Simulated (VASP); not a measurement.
A run of VASP 6.6.1 is set up as follows.

POSCAR

```
SiC
1.0
    0.0000000000      2.1790000000      2.1790000000
    2.1790000000      0.0000000000      2.1790000000
    2.1790000000      2.1790000000      0.0000000000
Si C
1 1
Direct
    0.0000000000      0.0000000000      0.0000000000
    0.7500000000      0.7500000000      0.7500000000
```

File INCAR.step1:

```
SYSTEM = SiC
  ALGO = Normal
  EDIFF = 1E-6
  EFERMI = MIDGAP
  ENCUT = 460
  GGA = PE
  GGA_COMPAT = .False.
  ISMEAR = 0
  LASPH = .True.
  LCHARG = .False.
  LREAL = .False.
  LWAVE = .True.
  NBANDS = 16
  NELM = 120
  PREC = Accurate
  SIGMA = 0.03
```

Contents of INCAR.step2:

```
SYSTEM = SiC
  ALGO = Normal
  EDIFF = 1E-6
  EFERMI = MIDGAP
  ENCUT = 460
  GGA_COMPAT = .False.
  ISMEAR = 0
  ISTART = 1
  LASPH = .True.
  LCHARG = .False.
  LMIXTAU = .True.
  LREAL = .False.
  LWAVE = .False.
  METAGGA = MBJ
  NBANDS = 16
  NELM = 120
  PREC = Accurate
  SIGMA = 0.03
```

Contents of KPOINTS:

```
Automatic mesh
0
Gamma
  7 7 7
  0 0 0
```

The input KPOINTS_OPT:

```
path GXWKGLUWLK,UX
12
line-mode
reciprocal
 0.0000000000  0.0000000000  0.0000000000  G
 0.5000000000  0.0000000000  0.5000000000  X

 0.5000000000  0.0000000000  0.5000000000  X
 0.5000000000  0.2500000000  0.7500000000  W

 0.5000000000  0.2500000000  0.7500000000  W
 0.3750000000  0.3750000000  0.7500000000  K

 0.3750000000  0.3750000000  0.7500000000  K
 0.0000000000  0.0000000000  0.0000000000  G

 0.0000000000  0.0000000000  0.0000000000  G
 0.5000000000  0.5000000000  0.5000000000  L

 0.5000000000  0.5000000000  0.5000000000  L
 0.6250000000  0.2500000000  0.6250000000  U

 0.6250000000  0.2500000000  0.6250000000  U
 0.5000000000  0.2500000000  0.7500000000  W

 0.5000000000  0.2500000000  0.7500000000  W
 0.5000000000  0.5000000000  0.5000000000  L

 0.5000000000  0.5000000000  0.5000000000  L
 0.3750000000  0.3750000000  0.7500000000  K

 0.6250000000  0.2500000000  0.6250000000  U
 0.5000000000  0.0000000000  0.5000000000  X
```

Potentials or basis: VASP PAW PBE potentials, release 64 (Si, C).

The run is started by

```bash
$ cat potpaw_PBE.64/Si/POTCAR potpaw_PBE.64/C/POTCAR > POTCAR
$ cp INCAR.step1 INCAR
$ mpirun -np 1 vasp_std > vasp.out
$ cp INCAR.step2 INCAR
$ mpirun -np 1 vasp_std > vasp.out
```

Problem. What does it give for the band gap along the path?

Solution. 2.34 eV (least direct gap 5.53 eV).

Problem. Estimate the band gap on the k mesh.

Solution. 2.58 eV (least direct gap 5.65 eV).

Levels at the corners of the path, in eV from the valence-band top:
| point | band 2 | band 3 | band 4 | band 5 | band 6 | band 7 |
| --- | --- | --- | --- | --- | --- | --- |
| Γ | 0.00 | 0.00 | 0.00 | 7.01 | 8.00 | 8.00 |
| X | -7.64 | -3.18 | -3.18 | 2.34 | 5.12 | 15.63 |
| X | -7.64 | -3.18 | -3.18 | 2.34 | 5.12 | 15.63 |
| W | -6.92 | -4.83 | -4.46 | 6.11 | 10.31 | 10.50 |
| W | -6.92 | -4.83 | -4.46 | 6.11 | 10.31 | 10.50 |
| K | -7.14 | -5.33 | -2.60 | 4.05 | 8.56 | 13.07 |
| K | -7.14 | -5.33 | -2.60 | 4.05 | 8.56 | 13.07 |
| Γ | 0.00 | 0.00 | 0.00 | 7.01 | 8.00 | 8.00 |
| Γ | 0.00 | 0.00 | 0.00 | 7.01 | 8.00 | 8.00 |
| L | -8.31 | -1.10 | -1.10 | 6.19 | 8.11 | 8.11 |
| L | -8.31 | -1.10 | -1.10 | 6.19 | 8.11 | 8.11 |
| U | -7.14 | -5.33 | -2.60 | 4.05 | 8.56 | 13.07 |
| U | -7.14 | -5.33 | -2.60 | 4.05 | 8.56 | 13.07 |
| W | -6.92 | -4.83 | -4.46 | 6.11 | 10.31 | 10.50 |
| W | -6.92 | -4.83 | -4.46 | 6.11 | 10.31 | 10.50 |
| L | -8.31 | -1.10 | -1.10 | 6.19 | 8.11 | 8.11 |
| L | -8.31 | -1.10 | -1.10 | 6.19 | 8.11 | 8.11 |
| K | -7.14 | -5.33 | -2.60 | 4.05 | 8.56 | 13.07 |
| U | -7.14 | -5.33 | -2.60 | 4.05 | 8.56 | 13.07 |
| X | -7.64 | -3.18 | -3.18 | 2.34 | 5.12 | 15.63 |

Caveat: the mesh misses the band edges, which the band path finds closer together.

Run time: the TB-mBJ band structure behind this (2 atoms in its input) took 41 s on one MPI rank of AMD EPYC 7R13 (Zen 3). The host was shared with other jobs, which can slow a run.
